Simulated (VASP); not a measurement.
Crystal: CdTe.

```
CELL_PARAMETERS angstrom
0.00000 3.26786 3.26786
3.26786 0.00000 3.26786
3.26786 3.26786 0.00000
ATOMIC_POSITIONS crystal
Te 0.75000 0.75000 0.75000
Cd 0.00000 0.00000 0.00000
```

Base run:

* Program: VASP 6.6.1
* Functional: r2SCAN0
* Potentials or basis: VASP PAW PBE potentials, release 64 (Te, Cd)
* Cutoff: 520 eV
* k mesh: 4 × 4 × 4
* Occupations: fermi-dirac, width 0.05 eV
* Spin: no spin polarisation

Its results: band gap on the k mesh 2.46 eV; pressure -0.1 GPa.

Task: The run is repeated on the same cell with these changes: functional from r2SCAN0 to B3LYP5; share of exact exchange from 0.25 to 0.2. What comes out?

Result: Band gap on the k mesh 1.78 eV; pressure 2.8 GPa.

Caveats: the PAW data sets were made with another functional, which shifts forces and pressure a little; spin-orbit coupling is left out, which moves the levels of the heavy elements.

Time and hardware: of two timed runs behind this (inputs of 2 atoms), the shorter needed 7.5 min of wall time and the longer 11 min, on one MPI rank of Intel Xeon Platinum 8259CL (Skylake/Cascade Lake) or Intel Xeon Platinum 8488C (Sapphire Rapids). The hosts were shared, so the times are rough.
